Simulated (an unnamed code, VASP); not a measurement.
This is a calculation of CuO for the unnamed code.

Contents of input.yaml:

```yaml
crystal:
  lattice:
    - [2.0300165018, -2.1957871937, 0.0]
    - [2.0300165018, 2.1957871937, 0.0]
    - [0.0, 0.0, 5.2570503003]
  atoms:
    - { symbol: Cu, position: [0.5, 0.0, 0.0] }
    - { symbol: Cu, position: [0.0, 0.5, 0.5] }
    - { symbol: O, position: [0.5, 0.5, 0.25] }
    - { symbol: O, position: [0.5, 0.5, 0.75] }
hamiltonian:
  xc: r2scan
  pseudopotentials: { kind: paw }
kpoints:
  mp_grid: { grid: [9, 9, 5] }
scf:
  occupations: { method: fermi_dirac, width: 0.05 }
output:
  forces: true
  stress: true
  eigenvalues: true
```

Potentials or basis: unnamed-code PAW.

Launch:

```bash
$ dft run input.yaml --threads 2 --pin off --max-ram 5632MiB --backend cpu --events-out ev --progress --plain --runs-dir out
```

**Question.** Translate it to VASP 6.6.1. Potentials there: VASP PAW PBE potentials, release 64 (Cu, O).

**Answer.** As run (the cutoff follows the program's own potentials):

File POSCAR:

```
CuO
1.0
    2.0300165018     -2.1957871937      0.0000000000
    2.0300165018      2.1957871937      0.0000000000
    0.0000000000      0.0000000000      5.2570503003
Cu O
2 2
Direct
    0.5000000000      0.0000000000      0.0000000000
    0.0000000000      0.5000000000      0.5000000000
    0.5000000000      0.5000000000      0.2500000000
    0.5000000000      0.5000000000      0.7500000000
```

File INCAR.step1:

```
PREC = Accurate
ENCUT = 520
ISMEAR = -1
SIGMA = 0.05
LREAL = F
LASPH = T
NELM = 100
NBANDS = 25
GGA = PE
ALGO = Normal
EDIFF = 1E-4
LWAVE = T
LCHARG = F
```

Contents of INCAR.step2:

```
PREC = Accurate
ENCUT = 520
EDIFF = 1E-7
ISMEAR = -1
SIGMA = 0.05
LREAL = F
LASPH = T
NELM = 100
ALGO = Normal
ISIF = 2
LWAVE = F
LCHARG = T
METAGGA = R2SCAN
LMIXTAU = T
LELF = T
LVHAR = T
NBANDS = 25
ISTART = 1
```

File KPOINTS:

```
Automatic mesh
0
Gamma
  9 9 5
```

Potentials or basis: VASP PAW PBE potentials, release 64 (Cu, O).

Command:

```console
$ cat potpaw_PBE.64/Cu/POTCAR potpaw_PBE.64/O/POTCAR > POTCAR
$ cp INCAR.step1 INCAR
$ mpirun -np 1 vasp_std > vasp.out
$ cp INCAR.step2 INCAR
$ mpirun -np 1 vasp_std > vasp.out
```

Both were run:

|  | VASP | unnamed code | unnamed code less VASP |
| --- | --- | --- | --- |
| gap on the k mesh at the Fermi level (eV) | none | none | - |
| pressure (GPa) | -11.8 | -12.6 | -0.77 |
| traceless stress, the component that is largest in VASP (GPa) | -2.43 | -2.70 | -0.279 |

VASP's potentials were made for PBE, not for r2SCAN. A gap of «none» marks a metal or a gap that the smearing closes. VASP's potentials hold 34 valence electrons a cell and the unnamed code's 50, so a difference there can come from the potentials and not from the codes.

Cost of the runs:

- unnamed code: 7.4 s of wall time on 2 threads of an Arm Neoverse V2, started by `dft run input.yaml --threads 2 --pin off --max-ram 5632MiB --backend cpu --events-out ev --progress --plain --runs-dir out`.

Each time is that of a single run on a host shared with other jobs, which can slow it. A time includes anything else that the run computed. The unnamed code was a development build.
